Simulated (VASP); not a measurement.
LiH, 2 atoms in the cell. The structure is cubic, space group Fm-3m (No. 225). Conventional cell: a = 4.006 Å, b = 4.006 Å, c = 4.006 Å, α = 90.00°, β = 90.00°, γ = 90.00°. Within 2.7 Å of Li (site symmetry m-3m) lie 6 H at 2.00 Å. H (site symmetry m-3m) has 6 Li at 2.00 Å within 2.7 Å. 

* Program: VASP 6.6.1
* Task: single point
* Functional: PBE
* Potentials or basis: VASP PAW PBE potentials, release 64 (Li_sv, H)
* Cutoff: 750 eV
* k mesh: 4 × 4 × 4
* Occupations: gaussian, width 0.01 eV
* Spin: no spin polarisation
* Dipole correction: no
* Further INCAR settings: ALGO = Normal; EDIFF = 1e-06; NBANDS = 9

Potentials or basis: VASP PAW PBE potentials, release 64 (Li_sv, H).

Launch:

```sh
$ cat potpaw_PBE.64/Li_sv/POTCAR potpaw_PBE.64/H/POTCAR > POTCAR
$ mpirun -np 1 vasp_std > vasp.out
```

Hardware: 1 thread of Intel Xeon 8481C, with other jobs on the host.

Problem. Estimate the wall time of this run.

Solution. Run time: 3.4 s on 1 thread of Intel Xeon 8481C (shared host), peak memory 0.14 GiB. Counts: scf iterations 11, k points 8.
